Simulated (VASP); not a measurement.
Set up this calculation in VASP 6.6.1, as the native input.

- Task: single point
- Functional: PBE
- Potentials or basis: VASP PAW PBE potentials, release 64 (C)
- Cutoff: 600 eV
- k mesh: 10 × 10 × 10
- Occupations: gaussian, width 0.02 eV
- Spin: no spin polarisation
- Dipole correction: no
- Further INCAR settings: ALGO = Normal; EDIFF = 1e-06; NBANDS = 11

The structure of C lies in POSCAR:

```
C
1.0
    0.0000000000      1.7679449668      1.7679449668
    1.7679449668      0.0000000000      1.7679449668
    1.7679449668      1.7679449668      0.0000000000
C
2
Direct
    0.0000000000      0.0000000000      0.0000000000
    0.2500000000      0.2500000000      0.2500000000
```

This cell differs from its parent crystal: strained cell.

One way to write it, as run:

INCAR

```
  PREC = Accurate
  ENCUT = 600
  EDIFF = 1E-6
  ISMEAR = 0
  SIGMA = 0.02
  LREAL = F
  LASPH = T
  NELM = 120
  ALGO = Normal
  ISIF = 2
  LWAVE = F
  LCHARG = F
  GGA = PE
  NBANDS = 11
  GGA_COMPAT = F
```

KPOINTS

```
regular mesh
0
Gamma
  10 10 10
```

Potentials or basis: VASP PAW PBE potentials, release 64 (C).

Command:

```bash
$ cat potpaw_PBE.64/C/POTCAR > POTCAR
$ mpirun -np 1 vasp_std > vasp.out
```

Results of the run:

| Property | Result |
| --- | --- |
| Pressure | 13.9 GPa |
| Band gap on the k mesh | 4.23 eV (least direct gap 5.66 eV) |

Caveat: the cell differs from its parent crystal (strained cell); the cell stands under pressure.

It took 5.4 s on 1 thread of Intel Xeon 8481C (shared host), peak memory 0.12 GiB.
